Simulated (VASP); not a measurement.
Wanted: the native input for a VASP 6.6.1 run.

```
Task                   : single point
Functional             : PBE
Potentials or basis    : VASP PAW PBE potentials, release 64 (Sn_d, Te, S)
Cutoff                 : 500 eV
k mesh                 : 2 × 2 × 2
Occupations            : gaussian, width 0.15 eV
Spin                   : no spin polarisation
Dipole correction      : no
Further INCAR settings : ALGO = Normal; EDIFF = 1e-06; NBANDS = 31
```

The structure of SnTeS4 lies in POSCAR:

```
SnTeS4
1.0
    5.6921706171      0.0000000000      0.0000000000
    0.0000000000      5.6921706171      0.0000000000
    0.0000000000      0.0000000000      6.7238289379
Sn Te S
1 1 4
Direct
    0.5000000000      0.5000000000      0.0000000000
    0.0000000000      0.0000000000      0.0000000000
    0.0000000000      0.5000000000      0.1532340272
    0.5000000000      0.0000000000      0.8467659728
    0.0000000000      0.5000000000      0.8467659728
    0.5000000000      0.0000000000      0.1532340272
```

The cell was generated, and may not be a known phase.

The input as run:

INCAR

```
SYSTEM = SnTeS4
PREC     = Accurate       ! precision mode
ENCUT    = 500            ! plane-wave cutoff, eV
EDIFF    = 1E-6           ! SCF threshold, eV
ISMEAR   = 0              ! smearing method
SIGMA    = 0.15           ! smearing width, eV
LREAL    = .False.        ! projectors in reciprocal space
LASPH    = .True.         ! aspherical terms in the spheres
NELM     = 120            ! most SCF steps
ALGO     = Normal         ! electronic algorithm
ISIF     = 2              ! what is computed and relaxed
LWAVE    = .False.        ! write WAVECAR
LCHARG   = .True.         ! write CHGCAR
GGA      = PE             ! functional
LELF     = .True.         ! ELF
LVHAR    = .True.       
NBANDS   = 31             ! bands
GGA_COMPAT= .False.
```

KPOINTS

```
regular mesh
0
Gamma
  2 2 2
  0 0 0
```

Potentials or basis: VASP PAW PBE potentials, release 64 (Sn_d, Te, S).

Command:

```bash
$ cat potpaw_PBE.64/Sn_d/POTCAR potpaw_PBE.64/Te/POTCAR potpaw_PBE.64/S/POTCAR > POTCAR
$ mpirun -np 1 vasp_std > vasp.out
```

Results of the run:

```json
{"Pressure": "-0.2 GPa", "Largest force": "0.167 eV/Å", "Band gap on the k mesh": "0.04 eV (least direct gap 0.06 eV)"}
```

Caveat: the k points lie up to 0.55 Å⁻¹ apart; the smearing spreads over this small gap; spin-orbit coupling is left out, which moves the levels of the heavy elements; this functional lacks dispersion, which binds layers or chains, so the pressure and a relaxed spacing across them are unreliable.

It took 48 s on 1 thread of Intel(R) Xeon(R) Processor (Emerald Rapids) (shared host), peak memory 0.29 GiB.
